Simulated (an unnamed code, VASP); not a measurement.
**One calculation of AlN, two programs**

POSCAR

```
AlN
1.0
    3.1648866309      0.0000000000      0.0000000000
    0.0000000000      4.4758255968      0.0000000000
    0.0000000000      0.0000000000      3.0912713701
Al N
2 2
Direct
    0.0000000000     -0.0013718303      0.0000000000
    0.5000000000      0.4986281697      0.5000000000
    0.0000000000      0.2513718303      0.5000000000
    0.5000000000      0.7513718303      0.0000000000
```

The input INCAR.step1:

```
SYSTEM = AlN
ALGO = Normal
EDIFF = 1E-5
ENCUT = 520
GGA = PE
GGA_COMPAT = .FALSE.
ISIF = 2
ISMEAR = 0
LASPH = .TRUE.
LCHARG = .FALSE.
LREAL = .FALSE.
LWAVE = .TRUE.
NBANDS = 16
NELM = 120
PREC = Accurate
SIGMA = 0.01
```

The input INCAR.step2:

```
SYSTEM = AlN
ALGO = Normal
EDIFF = 1E-6
ENCUT = 520
GGA = PE
GGA_COMPAT = .FALSE.
HFSCREEN = 0.2079
ISIF = 2
ISMEAR = 0
ISTART = 1
LASPH = .TRUE.
LCHARG = .FALSE.
LHFCALC = .TRUE.
LREAL = .FALSE.
LWAVE = .FALSE.
NBANDS = 16
NELM = 120
PREC = Accurate
PRECFOCK = Normal
SIGMA = 0.01
```

KPOINTS

```
k-points
0
G
  6 4 6
  0 0 0
```

Input for the unnamed code:

```yaml
crystal:
  lattice:
    - [3.1648866309, 0.0, 0.0]
    - [0.0, 4.4758255968, 0.0]
    - [0.0, 0.0, 3.0912713701]
  atoms:
    - { symbol: Al, position: [0.0, -0.0013718303, 0.0] }
    - { symbol: Al, position: [0.5, 0.4986281697, 0.5] }
    - { symbol: "N", position: [0.0, 0.2513718303, 0.5] }
    - { symbol: "N", position: [0.5, 0.7513718303, 0.0] }
basis:
  ecutwfc: 420
kpoints:
  mp_grid: { grid: [6, 4, 6] }
  band_path:
    path:
      - [0.0, 0.0, 0.0]
      - [0.0, -1.0, 0.2614947428]
      - [0.0, 0.0, 0.7385052572]
      - [-0.75, 0.0, 0.0]
      - [-0.25, -1.0, 0.0]
      - [-0.5, 0.0, 0.5]
    npoints: 1
hamiltonian:
  xc: hse06
  pseudopotentials: { kind: paw }
scf:
  occupations: { method: fixed }
  n_extra_bands: 5
output:
  forces: true
  stress: true
  eigenvalues: true
```

Alike in both runs: task single point; functional HSE06; k mesh 6 × 4 × 6; no spin polarisation.

|  | VASP | unnamed code |
| --- | --- | --- |
| version | VASP 6.6.1 | unnamed code |
| potentials or method | VASP PAW PBE potentials, release 64 (Al, N) | scalar-relativistic, plane waves, PAW |
| plane-wave cutoff (eV) | 520 | 420 |
| occupations | gaussian, width 0.01 eV | fixed |
| valence electrons in the cell | 16 | 16 |

|  | VASP | unnamed code | unnamed code less VASP |
| --- | --- | --- | --- |
| gap on the k mesh at the Fermi level (eV) | 4.37 | 4.37 | 0.000 |
| least direct gap on the mesh (eV) | 4.41 | 4.41 | -0.001 |
| pressure (GPa) | -10.1 | -9.9 | +0.19 |
| traceless stress, the component that is largest in VASP (GPa) | 4.95 | 4.92 | -0.033 |
| rms of the force components (eV/Å) | 0.010 | 0.010 | -0.0002 |

Atom by atom the forces differ by 0.000 eV/Å (rms over components). The unnamed code's warnings: stress exchange threshold loose, stress scf threshold loose.

Run times:

|  | unnamed code | VASP |
| --- | --- | --- |
| wall time | 39 s | not given |
| run on | 4 threads | 1 core |
| processor | Intel Xeon at 2.7 GHz | Intel Xeon 8259CL |
| launch command | `dft run input.yaml --threads 4 --pin off --max-ram 10240MiB --backend cpu --events-out ev --progress --plain --runs-dir out` | `mpirun -np 1 vasp_std > vasp.out` |

Each run was timed once on a shared host, so it is rough. A time includes anything else that the run computed. The unnamed code was a development build. These times show the scale of the cost.
